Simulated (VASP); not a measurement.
# Ge (Fd-3m) in VASP: single point with PBE

Aim: the single point of Ge with PBE.

All numbers are computed with VASP 6.6.1; they aren't measurements. Logs are shortened: lines on timing, memory, paths and dates and some standing lists are left out, and cuts for length are marked.

### 1 The cell of the first run

The structure is cubic, space group Fd-3m (No. 227). Conventional cell: a = 5.763 Å, b = 5.763 Å, c = 5.763 Å, α = 90.00°, β = 90.00°, γ = 90.00°. Ge (site symmetry -43m) has 4 Ge at 2.50 Å within 3.3 Å.

### 2 Single point, PBE

Input file INCAR:

```
SYSTEM = Ge
PREC = Accurate ; ENCUT = 500
EDIFF = 1E-6 ; ISMEAR = -1
SIGMA = 0.1 ; LREAL = .FALSE.
LASPH = .TRUE. ; NELM = 120
ALGO = Normal ; ISIF = 2
LWAVE = .FALSE. ; LCHARG = .TRUE.
GGA = PE ; LELF = .TRUE.
LVHAR = .TRUE. ; NBANDS = 21
GGA_COMPAT = .FALSE.
```

Input file KPOINTS:

```
regular mesh
0
G
  6 6 6
  0 0 0
```

Input file POSCAR:

```
Ge
1.0
   -2.8813858188      0.0000000000      2.8813858188
    0.0000000000      2.8813858188      2.8813858188
   -2.8813858188      2.8813858188      0.0000000000
Ge
2
Direct
    0.0000000000      0.0000000000      0.0000000000
    0.2500000000      0.2500000000      0.2500000000
```

Potentials or basis: VASP PAW PBE potentials, release 64 (Ge_d).

Started as:

```sh
> cat potpaw_PBE.64/Ge_d/POTCAR > POTCAR
> mpirun -np 1 vasp_std > vasp.out
```

OUTCAR:

```text
SYSTEM = Ge
   PREC = Accurate
   ENCUT = 500
   EDIFF = 1E-6
   ISMEAR = -1
   LREAL = .FALSE.
   LASPH = .TRUE.
   NELM = 120
   ISIF = 2
   GGA = PE

 ion  position               nearest neighbor table
   1  0.000  0.000  0.000-   2 2.50   2 2.50   2 2.50   2 2.50
   2  0.250  0.250  0.250-   1 2.50   1 2.50   1 2.50   1 2.50

  LATTYP: Found a face centered cubic cell.
 ALAT       =     5.7627716376

  Lattice vectors:

 A1 = (  -2.8813858188,   0.0000000000,   2.8813858188)
 A2 = (   0.0000000000,   2.8813858188,   2.8813858188)
 A3 = (  -2.8813858188,   2.8813858188,   0.0000000000)

Analysis of symmetry for initial positions (statically):
=====================================================================
 Subroutine PRICEL returns:
 Original cell was already a primitive cell.

 Routine SETGRP: Setting up the symmetry group for a
 face centered cubic supercell.

 Subroutine GETGRP returns: Found 48 space group operations
 (whereof 24 operations were pure point group operations)
 out of a pool of 48 trial point group operations.

The static configuration has the point symmetry T_d .
 The point group associated with its full space group is O_h .

Analysis of symmetry for dynamics (positions and initial velocities):
=====================================================================
 Subroutine PRICEL returns:
 Original cell was already a primitive cell.

 Routine SETGRP: Setting up the symmetry group for a
 face centered cubic supercell.

 Subroutine GETGRP returns: Found 48 space group operations
 (whereof 24 operations were pure point group operations)
 out of a pool of 48 trial point group operations.

The dynamic configuration has the point symmetry T_d .
 The point group associated with its full space group is O_h .

 Subroutine INISYM returns: Found 48 space group operations
 (whereof 24 operations are pure point group operations),
 and found     1 'primitive' translations

----------------------------------------------------------------------------------------

                                     Primitive cell

  volume of cell :      47.8447

  direct lattice vectors                    reciprocal lattice vectors
    -2.881385819  0.000000000  2.881385819    -0.173527612 -0.173527612  0.173527612
     0.000000000  2.881385819  2.881385819     0.173527612  0.173527612  0.173527612
    -2.881385819  2.881385819  0.000000000    -0.173527612  0.173527612 -0.173527612

  length of vectors
     4.074894903  4.074894903  4.074894903     0.300558640  0.300558640  0.300558640

  position of ions in fractional coordinates (direct lattice)
     0.000000000  0.000000000  0.000000000
     0.250000000  0.250000000  0.250000000

  ion indices of the primitive-cell ions
   primitive index   ion index
                 1           1
                 2           2

----------------------------------------------------------------------------------------

 KPOINTS: regular mesh

Automatic generation of k-mesh.
 Grid dimensions read from file:
 generate k-points for:    6    6    6

 Generating k-lattice:

  Cartesian coordinates                     Fractional coordinates (reciprocal lattice)
    -0.028921269 -0.028921269  0.028921269     0.166666667  0.000000000  0.000000000
     0.028921269  0.028921269  0.028921269     0.000000000  0.166666667  0.000000000
    -0.028921269  0.028921269 -0.028921269     0.000000000  0.000000000  0.166666667

  Length of vectors
     0.050093107  0.050093107  0.050093107

  Shift w.r.t. Gamma in fractional coordinates (k-lattice)
     0.000000000  0.000000000  0.000000000

 Subroutine IBZKPT returns following result:
 ===========================================

 Found     16 irreducible k-points:

 Following reciprocal coordinates:
            Coordinates               Weight
  0.000000  0.000000  0.000000      1.000000
  0.166667  0.000000  0.000000      8.000000
  0.333333  0.000000  0.000000      8.000000
  0.500000  0.000000  0.000000      4.000000
  0.166667  0.166667  0.000000      6.000000
  0.333333  0.166667  0.000000     24.000000
[... 8 lines left out ...]
 -0.333333  0.333333  0.166667     24.000000
 -0.333333  0.500000  0.166667     12.000000
   k-points           NKPTS =     16   k-points in BZ     NKDIM =     16   number of bands    NBANDS=     21
   number of dos      NEDOS =    301   number of ions     NIONS =      2
   total plane-waves  NPLWV =  27000
   dimension x,y,z NGX =    30 NGY =   30 NGZ =   30
   dimension x,y,z NGXF=    60 NGYF=   60 NGZF=   60
   ions per type =               2
   NGX,Y,Z   is equivalent  to a cutoff of  12.24, 12.24, 12.24 a.u.
   NGXF,Y,Z  is equivalent  to a cutoff of  24.48, 24.48, 24.48 a.u.
 SYSTEM =  Ge
   PREC   = accura    normal or accurate (medium, high low for compatibility)
   ISTART =      0    job   : 0-new  1-cont  2-samecut
   ICHARG =      2    charge: 1-file 2-atom 10-const
   ISPIN  =      1    spin polarized calculation?
   LNONCOLLINEAR =      F non collinear calculations
   LSORBIT =      F    spin-orbit coupling
   LASPH  =      T    aspherical Exc in radial PAW
   ENCUT  =  500.0 eV  36.75 Ry    6.06 a.u.   7.43  7.43  7.43*2*pi/ulx,y,z
   NELM   =    120;   NELMIN=  2; NELMDL= -5     # of ELM steps
   EDIFF  = 0.1E-05   stopping-criterion for ELM
   LREAL  =      F    real-space projection
   EDIFFG = 0.1E-04   stopping-criterion for IOM
   NSW    =      0    number of steps for IOM
   IBRION =     -1    ionic relax: 0-MD 1-quasi-New 2-CG
   NFREE  =      0    steps in history (QN), initial steepest desc. (CG)
   ISIF   =      2    stress and relaxation
   ISYM   =      2    0-nonsym 1-usesym 2-fastsym
   POTIM  = 0.5000    time-step for ionic-motion
   TEBEG  =    0.0;   TEEND  =   0.0 temperature during run
   PSTRESS=    0.0 pullay stress
   NELECT =      28.0000    total number of electrons
   NUPDOWN=      -1.0000    fix difference up-down
   EMIN   =  10.00;   EMAX   =-10.00  energy-range for DOS
   EFERMI =   0.00;   METHOD = LEGACY
   ISMEAR =    -1;   SIGMA  =   0.10  broadening in eV -4-tet -1-fermi 0-gaus
   EFERMI_NEDOS =   21; number of points for ismear=-14 and -15
   IALGO  =     38    algorithm
   IMIX   =      4    mixing-type and parameters
     AMIX     =   0.40;   BMIX     =  1.00
     AMIX_MAG =   1.60;   BMIX_MAG =  1.00
  volume/ion in A,a.u.               =      23.92       161.44
  Fermi-wavevector in a.u.,A,eV,Ry     =   1.369355  2.587706 25.512740  1.875133
  Thomas-Fermi vector in A             =   2.495238
   LORBIT       =      0    0 simple, 1 ext, 2 COOP (PROOUT), +10 PAW based schemes
   GGA     = PE    functional components
   LHFCALC =     F    Hartree Fock is set to
   AEXX    =    0.0000 exact exchange contribution
   IVDW    =     0    specifies the selected vdW correction
   LEPSILON=     F    determine dielectric tensor
   LRPA    =     F    only Hartree local field effects (RPA)
 non-spin polarized calculation
  energy-cutoff  :      500.00
  volume of cell :       47.84
 maximum number of plane-waves:      1243
 NGX is ok and might be reduce to    30

 number of electron      27.9999979 magnetization

 Free energy of the ion-electron system (eV)
  ---------------------------------------------------
  ext. energy  EPLUGINS =         0.00000000
  ---------------------------------------------------
  free energy    TOTEN  =        -8.99682655 eV

  energy without entropy =       -8.99008642  energy(sigma->0) =       -8.99345649

 E-fermi :   4.3989     XC(G=0):  -9.6599

 val. band max:        4.0191499113   @ k =   0.0000   0.0000   0.0000
 cond. band min:       4.4776281508   @ k =   0.0000   0.0000   0.0000
 fundamental gap:      0.4584782395
 Fermi energy:         4.3989162736

 k-point     1 :       0.0000    0.0000    0.0000
  band No.  band energies     occupation
      1     -20.2633      2.00000
      2     -20.2633      2.00000
      3     -20.2633      2.00000
      4     -20.2314      2.00000
      5     -20.2314      2.00000
      6     -20.0487      2.00000
[... 13 lines left out ...]
     20      13.8098      0.00000
     21      13.8098      0.00000

 k-point     2 :       0.1667    0.0000    0.0000
  band No.  band energies     occupation
      1     -20.2735      2.00000
      2     -20.2735      2.00000
      3     -20.2595      2.00000
      4     -20.2165      2.00000
      5     -20.2165      2.00000
      6     -20.0646      2.00000
[... 13 lines left out ...]
     20      12.7505      0.00000
     21      12.7505      0.00000

 k-point     3 :       0.3333    0.0000    0.0000
  band No.  band energies     occupation
      1     -20.2824      2.00000
      2     -20.2824      2.00000
      3     -20.2517      2.00000
      4     -20.1999      2.00000
      5     -20.1999      2.00000
      6     -20.0775      2.00000
[... 13 lines left out ...]
     20      13.3133      0.00000
     21      13.3133      0.00000

 k-point     4 :       0.5000    0.0000    0.0000
  band No.  band energies     occupation
      1     -20.2847      2.00000
      2     -20.2847      2.00000
      3     -20.2476      2.00000
      4     -20.1950      2.00000
      5     -20.1950      2.00000
      6     -20.0806      2.00000
[... 13 lines left out ...]
     20      14.9152      0.00000
     21      15.4115      0.00000

 k-point     5 :       0.1667    0.1667    0.0000
  band No.  band energies     occupation
      1     -20.2717      2.00000
      2     -20.2717      2.00000
      3     -20.2704      2.00000
      4     -20.2179      2.00000
      5     -20.1994      2.00000
      6     -20.0930      2.00000
[... 13 lines left out ...]
     20      12.6696      0.00000
     21      14.2680      0.00000
[... 190 lines left out ...]
     20      15.5480      0.00000
     21      17.0154      0.00000

 k-point    14 :       0.5000    0.3333    0.1667
  band No.  band energies     occupation
      1     -20.2975      2.00000
      2     -20.2947      2.00000
      3     -20.2289      2.00000
      4     -20.1825      2.00000
      5     -20.1533      2.00000
      6     -20.1383      2.00000
[... 13 lines left out ...]
     20      14.1310      0.00000
     21      16.4761      0.00000

 k-point    15 :      -0.3333    0.3333    0.1667
  band No.  band energies     occupation
      1     -20.3061      2.00000
      2     -20.2972      2.00000
      3     -20.2097      2.00000
      4     -20.1668      2.00000
      5     -20.1477      2.00000
      6     -20.1402      2.00000
[... 13 lines left out ...]
     20      15.9300      0.00000
     21      15.9657      0.00000

 k-point    16 :      -0.3333    0.5000    0.1667
  band No.  band energies     occupation
      1     -20.3022      2.00000
      2     -20.3022      2.00000
      3     -20.1919      2.00000
      4     -20.1919      2.00000
      5     -20.1362      2.00000
      6     -20.1362      2.00000
[... 13 lines left out ...]
     20      15.0940      0.00000
     21      17.0427      0.00000

------------------------ aborting loop because EDIFF is reached ----------------------------------------

  FORCE on cell =-STRESS in cart. coord.  units (eV):
  Direction    XX          YY          ZZ          XY          YZ          ZX
  --------------------------------------------------------------------------------------
  -------------------------------------------------------------------------------------
  Total        0.0029737      0.0029737      0.0029737      0.0000000     -0.0000000      0.0000000
  in kB        0.0995791      0.0995791      0.0995791      0.0000000     -0.0000000      0.0000000
  external PRESSURE =       0.0995791 kB  Pullay stress =       0.0000000 kB

 VOLUME and BASIS-vectors are now :
 -----------------------------------------------------------------------------
  energy-cutoff  :      500.00
  volume of cell :       47.84
      direct lattice vectors                 reciprocal lattice vectors
    -2.881385819  0.000000000  2.881385819    -0.173527612 -0.173527612  0.173527612
     0.000000000  2.881385819  2.881385819     0.173527612  0.173527612  0.173527612
    -2.881385819  2.881385819  0.000000000    -0.173527612  0.173527612 -0.173527612

 POSITION                                       TOTAL-FORCE (eV/Angst)
 -----------------------------------------------------------------------------------
      0.00000      0.00000      0.00000         0.000000     -0.000000      0.000000
     -1.44069      1.44069      1.44069        -0.000000      0.000000     -0.000000
 -----------------------------------------------------------------------------------
    total drift:                                0.000000      0.000000      0.000000

  FREE ENERGIE OF THE ION-ELECTRON SYSTEM (eV)
  ---------------------------------------------------
  free  energy   TOTEN  =        -8.9968265501 eV

  energy  without entropy=       -8.9900864241  energy(sigma->0) =       -8.99345649
```

It used 22 s of CPU time on 1 thread of Intel Xeon 8481C, with other jobs on the host.

What came out:

| Item | Value |
| --- | --- |
| Free energy | -8.9968 eV |
| Pressure | 0.0 GPa |
| Band gap on the k mesh | zero (filled and empty bands touch) |

Caveat: semilocal functionals underestimate gaps, and a narrow one can read as zero.

The gap in the log of VASP goes by the Fermi energy; the results here count the filled bands.